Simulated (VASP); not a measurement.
Set up this calculation in VASP 6.6.1, as the native input.

| Quantity | Value |
| --- | --- |
| Task | single point |
| Functional | LDA |
| Potentials or basis | VASP PAW LDA potentials, release 64 (Mn_sv) |
| Cutoff | 680 eV |
| k mesh | 11 × 11 × 15 |
| Occupations | fermi-dirac, width 0.1 eV |
| Spin | no spin polarisation |
| Dipole correction | no |
| Further INCAR settings | ALGO = Normal; EDIFF = 1e-06; NBANDS = 30 |

The structure of Mn lies in POSCAR:

```
Mn
1.0
    3.6590652564      0.0000000000      0.0000000000
   -1.8295326282      3.1688434661      0.0000000000
    0.0000000000      0.0000000000      2.3022331144
Mn
3
Direct
    1.0000000000      1.0000000000      0.0000000000
    0.3333333333      0.6666666667      0.5000000000
    0.6666666667      0.3333333333      0.5000000000
```

This isn't the form of Mn at room conditions, which is a 58-atom cubic cell.

These files were run (other wordings do the same):

INCAR

```
PREC     = Accurate       # precision mode
ENCUT    = 680            # plane-wave cutoff, eV
EDIFF    = 1E-6           # SCF threshold, eV
ISMEAR   = -1             # smearing method
SIGMA    = 0.1            # smearing width, eV
LREAL    = False          # projectors in reciprocal space
LASPH    = True           # aspherical terms in the spheres
NELM     = 120            # most SCF steps
ALGO     = Normal         # electronic algorithm
ISIF     = 2              # what is computed and relaxed
LWAVE    = False          # write WAVECAR
LCHARG   = False          # write CHGCAR
NBANDS   = 30             # bands
GGA_COMPAT= False
```

KPOINTS

```
Automatic mesh
0
Gamma
  11 11 15
```

Potentials or basis: VASP PAW LDA potentials, release 64 (Mn_sv).

Run with:

```sh
$ cat potpaw_LDA.64/Mn_sv/POTCAR > POTCAR
$ mpirun -np 1 vasp_std > vasp.out
```

Results of the run:

* Pressure: 53.4 GPa
* Band gap on the k mesh: zero (an odd number of electrons rules out a gap without spin polarisation)

Caveat: the cell stands under pressure; the run has no spin polarisation.

Wall time 62 s on 1 thread of Intel(R) Xeon(R) 6975P-C (Granite Rapids), with other jobs on the host, peak memory 0.2 GiB.
